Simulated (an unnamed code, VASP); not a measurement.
# ZnSe in VASP and in the unnamed code

```xyz
8
Lattice="0.0000 0.0000 -5.2092 4.0689 4.0689 0.0000 4.0689 -4.0689 0.0000" Properties=species:S:1:pos:R:3 pbc="T T T"
Zn    0.0000    0.0000    0.0000
Zn    4.0689    0.0000    0.0000
Zn    2.0345    2.0345    0.0000
Zn    2.0345   -2.0345    0.0000
Se    4.0689   -2.0345   -3.7290
Se    4.0689    2.0345   -3.7290
Se    2.0345    0.0000   -1.4802
Se    6.1034    0.0000   -1.4802
```

Alike in both runs: task single point; functional PBE; dispersion D3(BJ); k mesh 6 × 6 × 6; occupations gaussian, width 0.05 eV; no spin polarisation.

|  | VASP | unnamed code |
| --- | --- | --- |
| version | VASP 6.6.1 | unnamed code |
| potentials or method | VASP PAW PBE potentials, release 64 (Zn, Se) | scalar-relativistic, plane waves, PAW |
| plane-wave cutoff (eV) | 520 | 520 |
| valence electrons in the cell | 72 | 112 |

VASP gave:

| Quantity | Value |
| --- | --- |
| gap on the k mesh at the Fermi level (eV) | 1.56 |
| least direct gap on the mesh (eV) | 1.56 |
| pressure (GPa) | 0.3 |
| rms of the force components (eV/Å) | 0.019 |

Question: Which values does the unnamed code return?

Answer: gap on the k mesh at the Fermi level (eV): 1.56; least direct gap on the mesh (eV): 1.56; pressure (GPa): 0.0; rms of the force components (eV/Å): 0.000.

Atom by atom the forces differ by 0.019 eV/Å (rms over components). VASP's potentials hold 72 valence electrons a cell and the unnamed code's 112, so a difference there can come from the potentials and not from the codes.

Cost of the runs:

- unnamed code: 4.8 s of wall time on 4 threads of an AMD EPYC 9R45 (Zen 5), started by `dft run input.yaml --threads 4 --pin off --max-ram 8192MiB --backend cpu --events-out ev --progress --plain --runs-dir out`.

Each time is that of a single run on a shared host, so it is rough. A run may also have computed things that aren't shown. The unnamed code was a development build. These times show the scale of the cost.
